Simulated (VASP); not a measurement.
# V in VASP: a series of runs

V is run at these levels: PBE; tasks: relaxation of cell and atoms, single point.

Program: VASP 6.6.1. These are calculated values, not measurements. Logs are shortened: lines on timing, memory, paths and dates and some standing lists are left out, and cuts for length are marked.

### 1 The cell of the first run

It takes space group Fm-3m (No. 225, cubic). Conventional cell: a = 3.581 Å, b = 3.581 Å, c = 3.581 Å, α = 90.00°, β = 90.00°, γ = 90.00°. Within 3.3 Å of V (site symmetry m-3m) lie 12 V at 2.53 Å.

### 2 Relaxation of cell and atoms, PBE, collinear spin, ferromagnetic start

Contents of INCAR:

```
SYSTEM = V
ALGO = Normal
EDIFF = 1E-6
EDIFFG = -0.005
ENCUT = 600
GGA = PE
IBRION = 2
ISIF = 3
ISMEAR = -1
ISPIN = 2
LASPH = .True.
LCHARG = .False.
LMAXMIX = 4
LORBIT = 11
LREAL = .False.
LWAVE = .False.
MAGMOM = 1.5
NELM = 150
NSW = 100
PREC = Accurate
SIGMA = 0.05
```

Contents of KPOINTS:

```
k-points
0
Gamma
  19 19 19
  0 0 0
```

Contents of POSCAR:

```
V
1.0
    0.0000000000      1.7902926866      1.7902926866
    1.7902926866      0.0000000000      1.7902926866
    1.7902926866      1.7902926866      0.0000000000
V
1
Direct
    0.0000000000      0.0000000000      0.0000000000
```

Potentials or basis: VASP PAW PBE potentials, release 64 (V_sv).

Run with:

```sh
$ cat potpaw_PBE.64/V_sv/POTCAR > POTCAR
$ mpirun -np 1 vasp_std > vasp.out
```

OUTCAR:

```text
SYSTEM = V
   EDIFF = 1E-6
   EDIFFG = -0.005
   ENCUT = 600
   GGA = PE
   IBRION = 2
   ISIF = 3
   ISMEAR = -1
   ISPIN = 2
   LASPH = .True.
   LORBIT = 11
   LREAL = .False.
   NELM = 150
   NSW = 100
   PREC = Accurate

 ion  position               nearest neighbor table
   1  0.000  0.000  0.000-

  LATTYP: Found a face centered cubic cell.
 ALAT       =     3.5805853732

  Lattice vectors:

 A1 = (   0.0000000000,   1.7902926866,   1.7902926866)
 A2 = (   1.7902926866,   0.0000000000,   1.7902926866)
 A3 = (   1.7902926866,   1.7902926866,   0.0000000000)

Analysis of symmetry for initial positions (statically):
=====================================================================
 Subroutine PRICEL returns:
 Original cell was already a primitive cell.

 Routine SETGRP: Setting up the symmetry group for a
 face centered cubic supercell.

 Subroutine GETGRP returns: Found 48 space group operations
 (whereof 48 operations were pure point group operations)
 out of a pool of 48 trial point group operations.

The static configuration has the point symmetry O_h .

Analysis of symmetry for dynamics (positions and initial velocities):
=====================================================================
 Subroutine PRICEL returns:
 Original cell was already a primitive cell.

 Routine SETGRP: Setting up the symmetry group for a
 face centered cubic supercell.

 Subroutine GETGRP returns: Found 48 space group operations
 (whereof 48 operations were pure point group operations)
 out of a pool of 48 trial point group operations.

The dynamic configuration has the point symmetry O_h .

Analysis of structural, dynamic, and magnetic symmetry:
=====================================================================
 Subroutine PRICEL returns:
 Original cell was already a primitive cell.

 Routine SETGRP: Setting up the symmetry group for a
 face centered cubic supercell.

 Subroutine GETGRP returns: Found 48 space group operations
 (whereof 48 operations were pure point group operations)
 out of a pool of 48 trial point group operations.

The overall configuration has the point symmetry O_h .

 Subroutine INISYM returns: Found 48 space group operations
 (whereof 48 operations are pure point group operations),
 and found     1 'primitive' translations

----------------------------------------------------------------------------------------

                                     Primitive cell

  volume of cell :      11.4763

  direct lattice vectors                    reciprocal lattice vectors
     0.000000000  1.790292687  1.790292687    -0.279283943  0.279283943  0.279283943
     1.790292687  0.000000000  1.790292687     0.279283943 -0.279283943  0.279283943
     1.790292687  1.790292687  0.000000000     0.279283943  0.279283943 -0.279283943

  length of vectors
     2.531856198  2.531856198  2.531856198     0.483733978  0.483733978  0.483733978

  position of ions in fractional coordinates (direct lattice)
     0.000000000  0.000000000  0.000000000

  ion indices of the primitive-cell ions
   primitive index   ion index
                 1           1

----------------------------------------------------------------------------------------

 KPOINTS: k-points

Automatic generation of k-mesh.
 Grid dimensions read from file:
 generate k-points for:   19   19   19

 Generating k-lattice:

  Cartesian coordinates                     Fractional coordinates (reciprocal lattice)
    -0.014699155  0.014699155  0.014699155     0.052631579  0.000000000  0.000000000
     0.014699155 -0.014699155  0.014699155     0.000000000  0.052631579  0.000000000
     0.014699155  0.014699155 -0.014699155     0.000000000  0.000000000  0.052631579

  Length of vectors
     0.025459683  0.025459683  0.025459683

  Shift w.r.t. Gamma in fractional coordinates (k-lattice)
     0.000000000  0.000000000  0.000000000

 Subroutine IBZKPT returns following result:
 ===========================================

 Found    220 irreducible k-points:

 Following reciprocal coordinates:
            Coordinates               Weight
  0.000000  0.000000  0.000000      1.000000
  0.052632  0.000000  0.000000      8.000000
  0.105263  0.000000  0.000000      8.000000
  0.157895  0.000000  0.000000      8.000000
  0.210526  0.000000  0.000000      8.000000
  0.263158  0.000000  0.000000      8.000000
[... 16 lines left out ...]
 -0.315789  0.052632  0.000000     24.000000
 -0.263158  0.052632  0.000000     24.000000
 [... further k-points ...]
   k-points           NKPTS =    220   k-points in BZ     NKDIM =    220   number of bands    NBANDS=     11
   number of dos      NEDOS =    301   number of ions     NIONS =      1
   total plane-waves  NPLWV =   8000
   dimension x,y,z NGX =    20 NGY =   20 NGZ =   20
   dimension x,y,z NGXF=    40 NGYF=   40 NGZF=   40
   ions per type =               1
   NGX,Y,Z   is equivalent  to a cutoff of  13.13, 13.13, 13.13 a.u.
   NGXF,Y,Z  is equivalent  to a cutoff of  26.26, 26.26, 26.26 a.u.
 SYSTEM =  V
   PREC   = accura    normal or accurate (medium, high low for compatibility)
   ISTART =      0    job   : 0-new  1-cont  2-samecut
   ICHARG =      2    charge: 1-file 2-atom 10-const
   ISPIN  =      2    spin polarized calculation?
   LNONCOLLINEAR =      F non collinear calculations
   LSORBIT =      F    spin-orbit coupling
   LASPH  =      T    aspherical Exc in radial PAW
   ENCUT  =  600.0 eV  44.10 Ry    6.64 a.u.   5.06  5.06  5.06*2*pi/ulx,y,z
   NELM   =    150;   NELMIN=  2; NELMDL= -5     # of ELM steps
   EDIFF  = 0.1E-05   stopping-criterion for ELM
   LREAL  =      F    real-space projection
   EDIFFG = -.5E-02   stopping-criterion for IOM
   NSW    =    100    number of steps for IOM
   IBRION =      2    ionic relax: 0-MD 1-quasi-New 2-CG
   NFREE  =      1    steps in history (QN), initial steepest desc. (CG)
   ISIF   =      3    stress and relaxation
   ISYM   =      2    0-nonsym 1-usesym 2-fastsym
   POTIM  = 0.5000    time-step for ionic-motion
   TEBEG  =    0.0;   TEEND  =   0.0 temperature during run
   PSTRESS=    0.0 pullay stress
   NELECT =      13.0000    total number of electrons
   NUPDOWN=      -1.0000    fix difference up-down
   EMIN   =  10.00;   EMAX   =-10.00  energy-range for DOS
   EFERMI =   0.00;   METHOD = LEGACY
   ISMEAR =    -1;   SIGMA  =   0.05  broadening in eV -4-tet -1-fermi 0-gaus
   EFERMI_NEDOS =   21; number of points for ismear=-14 and -15
   IALGO  =     38    algorithm
   IMIX   =      4    mixing-type and parameters
     AMIX     =   0.40;   BMIX     =  1.00
     AMIX_MAG =   1.60;   BMIX_MAG =  1.00
  volume/ion in A,a.u.               =      11.48        77.45
  Fermi-wavevector in a.u.,A,eV,Ry     =   1.706561  3.224933 39.624951  2.912352
  Thomas-Fermi vector in A             =   2.785575
   LORBIT       =     11    0 simple, 1 ext, 2 COOP (PROOUT), +10 PAW based schemes
   GGA     = PE    functional components
   LHFCALC =     F    Hartree Fock is set to
   AEXX    =    0.0000 exact exchange contribution
   IVDW    =     0    specifies the selected vdW correction
   LEPSILON=     F    determine dielectric tensor
   LRPA    =     F    only Hartree local field effects (RPA)
 conjugate gradient relaxation of ions
 spin polarized calculation
  energy-cutoff  :      600.00
  volume of cell :       11.48
 maximum number of plane-waves:       391
   NGX = 11   NGY = 11   NGZ = 11

--------------------------------------- Ionic step        1  -------------------------------------------

 number of electron      13.0000008 magnetization      -0.0055946

 number of electron      13.0000008 magnetization       0.0013141

 Free energy of the ion-electron system (eV)
  ---------------------------------------------------
  ext. energy  EPLUGINS =         0.00000000
  ---------------------------------------------------
  free energy    TOTEN  =        -8.43573795 eV

  energy without entropy =       -8.42316241  energy(sigma->0) =       -8.42945018

 E-fermi :  12.2527     XC(G=0): -13.7993

 val. band max:       12.2503483366   @ k =  -0.4211   0.2105   0.1053
 cond. band min:      12.2543710927   @ k =  -0.4737   0.0526   0.0000
 fundamental gap:      0.0040227561
 Fermi energy:        12.2527042929

 spin component 1

 k-point     1 :       0.0000    0.0000    0.0000
  band No.  band energies     occupation
      1     -51.7089      1.00000
      2     -24.6832      1.00000
      3     -24.6832      1.00000
      4     -24.6832      1.00000
      5       4.9975      1.00000
      6      12.3571      0.11030
      7      12.3571      0.11029
      8      12.3571      0.11029
      9      14.6267      0.00000
     10      14.6267      0.00000
     11      30.9816      0.00000
[... 762 lines left out ...]
  FREE ENERGIE OF THE ION-ELECTRON SYSTEM (eV)
  ---------------------------------------------------
  free  energy   TOTEN  =        -8.7547892308 eV

  energy  without entropy=       -8.7405198062  energy(sigma->0) =       -8.74765452

[... ionic steps 4 to 16 ...]

--------------------------------------- Ionic step       17  -------------------------------------------

 number of electron      13.0000002 magnetization      -0.0000000

 number of electron      13.0000002 magnetization       0.0000000

------------------------ aborting loop because EDIFF is reached ----------------------------------------

  FORCE on cell =-STRESS in cart. coord.  units (eV):
  Direction    XX          YY          ZZ          XY          YZ          ZX
  --------------------------------------------------------------------------------------
  -------------------------------------------------------------------------------------
  Total        0.0151600      0.0151600      0.0151600     -0.0000000      0.0000000      0.0000000
  in kB        1.7467673      1.7467673      1.7467673     -0.0000000      0.0000000      0.0000000
  external PRESSURE =       1.7467673 kB  Pullay stress =       0.0000000 kB
[... 59 lines left out ...]
--------------------------------------- Ionic step       19  -------------------------------------------

 number of electron      13.0000002 magnetization      -0.0000000

 number of electron      13.0000002 magnetization       0.0000000

 Free energy of the ion-electron system (eV)
  ---------------------------------------------------
  ext. energy  EPLUGINS =         0.00000000
  ---------------------------------------------------
  free energy    TOTEN  =        -8.75595804 eV

  energy without entropy =       -8.74184325  energy(sigma->0) =       -8.74890064

 E-fermi :   9.6133     XC(G=0): -12.7307

 val. band max:        9.5972889981   @ k =  -0.4211   0.3684   0.1053
 cond. band min:       9.6134377276   @ k =  -0.4211   0.4211   0.1579
 fundamental gap:      0.0161487295
 Fermi energy:         9.6133145567

 spin component 1

 k-point     1 :       0.0000    0.0000    0.0000
  band No.  band energies     occupation
      1     -54.4645      1.00000
      2     -27.8226      1.00000
      3     -27.8226      1.00000
      4     -27.8226      1.00000
      5       2.7929      1.00000
      6       9.7787      0.03533
      7       9.7787      0.03533
      8       9.7787      0.03533
      9      11.5128      0.00000
     10      11.5128      0.00000
     11      27.2336      0.00000
[... 690 lines left out ...]
  FREE ENERGIE OF THE ION-ELECTRON SYSTEM (eV)
  ---------------------------------------------------
  free  energy   TOTEN  =        -8.7559580365 eV

  energy  without entropy=       -8.7418432499  energy(sigma->0) =       -8.74890064

 reached required accuracy - stopping structural energy minimisation

 total charge

# of ion       s       p       d       tot
------------------------------------------
    1        2.341   6.224   3.022  11.587

 magnetization (x)

# of ion       s       p       d       tot
------------------------------------------
    1       -0.000   0.000   0.000   0.000
```

Run time: 2 min. Hardware: 1 thread of Intel Xeon 6975P-C (Granite Rapids), shared host; peak memory 0.18 GiB.

Results:

```
Free energy                                           : -8.7560 eV
Relaxed volume                                        : 13.92 Å³/atom
Relaxed cell                                          : a = 2.700 Å, b = 2.700 Å, c = 2.700 Å, α = 60.00°, β = 60.00°, γ = 60.00°
Space group after relaxing (to 0.05 Å)                : Fm-3m (No. 225)
Energy gained by relaxing                             : 320.2 meV/atom
Ionic steps                                           : 19
Pressure after relaxing                               : 0.0 GPa
Net moment                                            : 0.00 μB per cell
Valence electrons inside the program's atomic spheres : V 11.59
```

The path:
| step | energy change (eV) | largest force (eV/Å) | pressure (GPa) | volume (Å³) |
| --- | --- | --- | --- | --- |
| 1 | 0.0000 | 0.0000 | 48.82 | 11.48 |
| 2 | 0.1704 | 0.0000 | -28.69 | 18.32 |
| 3 | -0.3191 | 0.0000 | -2.11 | 14.09 |
| 4 | -0.3202 | 0.0000 | -0.44 | 13.95 |
| 5 | -0.3202 | 0.0000 | 0.25 | 13.90 |
| 6 | -0.3202 | 0.0000 | 0.23 | 13.90 |
| 7 | -0.3202 | 0.0000 | 0.22 | 13.90 |
| 8 | -0.3202 | 0.0000 | 0.24 | 13.90 |
| 9 | -0.3202 | 0.0000 | 0.24 | 13.90 |
| 10 | -0.3202 | 0.0000 | 0.24 | 13.90 |
| 11 | -0.3202 | 0.0000 | 0.24 | 13.90 |
| 12 | -0.3202 | 0.0000 | 0.24 | 13.90 |
| 13 | -0.3202 | 0.0000 | 0.24 | 13.90 |
| 14 | -0.3202 | 0.0000 | 0.23 | 13.90 |
| 15 | -0.3202 | 0.0000 | 0.21 | 13.90 |
| 16 | -0.3202 | 0.0000 | 0.21 | 13.90 |
| 17 | -0.3202 | 0.0000 | 0.17 | 13.91 |
| 18 | -0.3202 | 0.0000 | 0.11 | 13.91 |
| 19 | -0.3202 | 0.0000 | 0.04 | 13.92 |

Final structure:
```
V
1.0
     0.00000    1.90923    1.90923
     1.90923    0.00000    1.90923
     1.90923    1.90923    0.00000
V
1
Direct
  0.00000 0.00000 0.00000
```

Caveat: the volume moved by over 15 % at a fixed basis, so the end points are rough.

### 3 Single point, PBE, collinear spin, ferromagnetic start (x and y stretched by -1.5 %, z held)

Contents of INCAR:

```
SYSTEM = V
PREC     = Accurate       ! precision mode
ENCUT    = 520            ! plane-wave cutoff, eV
EDIFF    = 1E-6           ! SCF threshold, eV
ISMEAR   = -1             ! smearing method
SIGMA    = 0.05           ! smearing width, eV
LREAL    = .False.        ! projectors in reciprocal space
LASPH    = .True.         ! aspherical terms in the spheres
NELM     = 150            ! most SCF steps
ALGO     = Normal         ! electronic algorithm
ISIF     = 2              ! what is computed and relaxed
LWAVE    = .False.        ! write WAVECAR
LCHARG   = .True.         ! write CHGCAR
ISPIN    = 2              ! spin polarisation
MAGMOM   = 1.5            ! initial moments
LORBIT   = 11             ! projections on sites
LMAXMIX  = 4              ! l up to which the mixer works
GGA      = PE             ! functional
LELF     = .True.         ! ELF
LVHAR    = .True.       
NBANDS   = 16             ! bands
```

Contents of KPOINTS:

```
regular mesh
0
Gamma
  19 19 19
  0 0 0
```

Contents of POSCAR:

```
V
1.0
    0.0000000000      1.8796640285      1.9082883538
    1.8796640285      0.0000000000      1.9082883538
    1.8796640285      1.8796640285      0.0000000000
V
1
Direct
    0.0000000000      0.0000000000      0.0000000000
```

Potentials or basis: VASP PAW PBE potentials, release 64 (V_sv).

Run with:

```sh
$ cat potpaw_PBE.64/V_sv/POTCAR > POTCAR
$ mpirun -np 1 vasp_std > vasp.out
```

Wall time 77 s (1 thread of Intel Xeon 6975P-C (Granite Rapids), shared host); peak memory 0.27 GiB.

Results (log left out):

```yaml
Free_energy: -8.7506 eV
Pressure: 5.9 GPa
Net_moment: 0.00 μB per cell
Valence_electrons_inside_the_program's_atomic_spheres: V 11.64
```

Stress tensor (GPa, compression positive):
```
4.47 0.00 0.00
0.00 4.47 0.00
0.00 0.00 8.62
```

Levels at points of the mesh, in eV from the Fermi level:
Spin up:
```csv
k point,band 4,band 5,band 6,band 7,band 8,band 9
"(0.00, 0.00, 0.00)",-37.36,-6.90,0.07,0.21,0.21,1.90
```
Spin down:
| k point | band 4 | band 5 | band 6 | band 7 | band 8 | band 9 |
| --- | --- | --- | --- | --- | --- | --- |
| (0.00, 0.00, 0.00) | -37.36 | -6.90 | 0.07 | 0.21 | 0.21 | 1.90 |

Caveat: the cell differs from its parent crystal (x and y stretched by -1.5 %, z held).
